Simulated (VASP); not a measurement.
## Mo: single point with r2SCAN

Crystal: Mo.

```
Mo
1.0
     3.15235    0.00000    0.00000
     0.00000    3.15235    0.00000
     0.00000    0.00000    3.15235
Mo
2
Direct
  0.00000 0.00000 0.00000
  0.50000 0.50000 0.50000
```

```json
{"Program": "VASP 6.6.1", "Task": "single point", "Functional": "r2SCAN", "Potentials or basis": "VASP PAW PBE potentials, release 64 (Mo_sv)", "Cutoff": "550 eV", "k mesh": "8 × 8 × 8", "Occupations": "fermi-dirac, width 0.05 eV", "Spin": "no spin polarisation"}
```

```json
{
 "Pressure": "1.1 GPa",
 "Band gap on the k mesh": "zero (bands 14 and 15 overlap by 2.24 eV)"
}
```

Levels at points of the mesh, in eV from the Fermi level:
```
           k point  band 12  band 13  band 14  band 15  band 16  band 17
(0.00, 0.00, 0.00)    -1.42    -1.42    -1.42     1.91     1.91     4.13
(0.50, 0.00, 0.00)    -2.70    -0.67    -0.67    -0.67    -0.67     0.91
(0.50, 0.50, 0.00)    -3.57     1.57     1.57     1.89     1.89     2.59
(0.50, 0.50, 0.50)    -2.80    -2.80    -2.80     2.72     2.72     2.72
```

Run time: 41 s on 1 thread of Intel Xeon 8481C, on a shared host, peak memory 0.15 GiB.

Caveat: the PAW data sets were made with another functional, which shifts forces and pressure a little.
